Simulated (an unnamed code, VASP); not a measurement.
**Mo: VASP beside the unnamed code**

INCAR

```
PREC = Accurate
ENCUT = 520
EDIFF = 1E-6
ISMEAR = -1
SIGMA = 0.05
LREAL = F
LASPH = T
NELM = 60
ALGO = Normal
ISIF = 2
LWAVE = F
LCHARG = F
GGA = PE
NBANDS = 21
```

KPOINTS

```
Automatic mesh
0
Gamma
  18 18 18
```

The input POSCAR:

```
Mo
1.0
   -2.4218258242      2.4218258242      1.2667458573
    2.4218258242     -2.4218258242      1.2667458573
    2.4218258242      2.4218258242     -1.2667458573
Mo
2
Direct
   -0.3750000000     -0.1250000000     -0.2500000000
    0.3750000000      0.1250000000      0.2500000000
```

Input for the unnamed code:

```yaml
crystal:
  lattice:
    - [-2.4218258242, 2.4218258242, 1.2667458573]
    - [2.4218258242, -2.4218258242, 1.2667458573]
    - [2.4218258242, 2.4218258242, -1.2667458573]
  atoms:
    - { symbol: Mo, position: [-0.375, -0.125, -0.25] }
    - { symbol: Mo, position: [0.375, 0.125, 0.25] }
kpoints:
  mp_grid: { grid: [18, 18, 18] }
scf:
  occupations: { method: fermi_dirac, width: 0.05 }
hamiltonian:
  xc: pbe
  pseudopotentials: { kind: all_electron, lapw: { basis_error: 0.001 } }
output:
  forces: true
  stress: true
  eigenvalues: true
  populations: true
```

Change from the starting cell: volume scaled by 0.88, LAPW.

Alike in both runs: task single point; functional PBE; k mesh 18 × 18 × 18; occupations fermi-dirac, width 0.05 eV; no spin polarisation.

|  | VASP | unnamed code |
| --- | --- | --- |
| version | VASP 6.6.1 | unnamed code |
| potentials or method | VASP PAW PBE potentials, release 64 (Mo_sv), cutoff 520 eV | all-electron LAPW, scalar-relativistic |

VASP gave:

```
pressure (GPa) : 35.0
```

Q: Which values does the unnamed code return?

A: Pressure (GPa): 34.1.

Both programs put the cell under a high pressure, so it lies far from rest at this level. The unnamed code ran all-electron here, and VASP with PAW potentials.

How long it took:

- unnamed code: 161 s of wall time on 1 thread of an Arm Neoverse V1, started by `dft run input.yaml --threads 1 --pin off --max-ram 2048MiB --backend cpu --events-out ev --progress --plain --runs-dir out`.

Each run was timed once on a shared host, so it is rough. A run may also have computed things that aren't shown. The unnamed code was a development build.
